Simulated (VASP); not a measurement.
## Mg: single point with r2SCAN

Mg:

```
Mg
1.0
     3.07847    0.00000    0.00000
    -1.53924    2.66603    0.00000
     0.00000    0.00000    5.34201
Mg
2
Direct
  0.66667 0.33333 0.25000
  0.33333 0.66667 0.75000
```

```
Program             : VASP 6.6.1
Task                : single point
Functional          : r2SCAN
Potentials or basis : VASP PAW PBE potentials, release 64 (Mg)
Cutoff              : 660 eV
k mesh              : 12 × 12 × 7
Occupations         : gaussian, width 0.1 eV
Spin                : no spin polarisation
```

```
Pressure               : 1.2 GPa
Band gap on the k mesh : zero (bands 2 and 3 overlap by 2.96 eV)
```

Stress tensor (GPa, compression positive):
```
 2.74  0.00  0.00
 0.00  2.74  0.00
 0.00  0.00 -1.83
```

Levels at points of the mesh, in eV from the Fermi level:
| k point | band 1 | band 2 | band 3 | band 4 | band 5 | band 6 | band 7 |
| --- | --- | --- | --- | --- | --- | --- | --- |
| (0.00, 0.00, 0.00) | -7.60 | -2.35 | -1.83 | 12.10 | 12.75 | 12.75 | 13.17 |
| (0.50, 0.00, 0.00) | -2.27 | -1.99 | 2.82 | 3.00 | 3.25 | 3.89 | 8.38 |

Wall time 2.6 min on 1 thread of Intel Xeon 8481C (shared host), peak memory 0.22 GiB.

Caveat: the PAW data sets were made with another functional, which shifts forces and pressure a little.
